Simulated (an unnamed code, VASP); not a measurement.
Two plane-wave programs on GaN

The input INCAR:

```
SYSTEM = GaN
PREC = Accurate ; ENCUT = 520
EDIFF = 1E-6 ; ISMEAR = 0
SIGMA = 0.05 ; LREAL = .FALSE.
LASPH = .TRUE. ; NELM = 120
ALGO = Normal ; ISIF = 2
LWAVE = .FALSE. ; LCHARG = .FALSE.
LDIPOL = .TRUE. ; IDIPOL = 3
DIPOL = 0.5 0.5 0.446 ; GGA = PE
IVDW = 12 ; NBANDS = 16
GGA_COMPAT = .FALSE. ; NELMDL = -8
```

KPOINTS

```
Automatic mesh
0
G
  9 9 1
  0 0 0
```

The input POSCAR:

```
GaN
1.0
    3.2063209334      0.0000000000      0.0000000000
   -1.6031604667      2.7767553810      0.0000000000
    0.0000000000      0.0000000000     17.5000000000
Ga N
1 1
Direct
    0.3333333333      0.6666666667      0.4457142857
    0.0000000000      1.0000000000      0.4457142857
```

Input for the unnamed code:

```yaml
crystal:
  lattice:
    - [3.2063209334, 0.0, 0.0]
    - [-1.6031604667, 2.776755381, 0.0]
    - [0.0, 0.0, 17.5]
  atoms:
    - { symbol: Ga, position: [0.3333333333, 0.6666666667, 0.4457142857] }
    - { symbol: "N", position: [0.0, 1.0, 0.4457142857] }
basis:
  ecutwfc: 420
kpoints:
  mp_grid: { grid: [9, 9, 1] }
hamiltonian:
  xc: pbe
  dispersion: d3bj
scf:
  occupations: { method: gaussian, width: 0.05 }
output:
  forces: true
  eigenvalues: true
efield:
  axis: 3
  dipole_correction: true
  ramp_width: 0.04
```

Alike in both runs: task single point; functional PBE; dispersion D3(BJ); k mesh 9 × 9 × 1; occupations gaussian, width 0.05 eV; no spin polarisation.

```csv
,VASP,unnamed code
version,VASP 6.6.1,unnamed code
potentials or method,"VASP PAW PBE potentials, release 64 (Ga_d, N), cutoff 520 eV","scalar-relativistic, plane waves, PAW"
valence electrons in the cell,18,18
```

The unnamed code gave:

| Item | Value |
| --- | --- |
| gap on the k mesh at the Fermi level (eV) | 2.19 |
| least direct gap on the mesh (eV) | 2.47 |

Task: Estimate VASP's values.

Result: gap on the k mesh at the Fermi level (eV): 2.19; least direct gap on the mesh (eV): 2.48.

Run times:

- unnamed code: 3.5 s of wall time on 1 thread of an Intel Xeon Platinum 8259CL (Skylake/Cascade Lake), started by `dft run input.yaml --threads 1 --pin off --max-ram 3072MiB --backend cpu --events-out ev --progress --plain --runs-dir out`.

Each time is that of a single run on a host shared with other jobs, which can slow it. A time includes anything else that the run computed. The unnamed code was a development build.
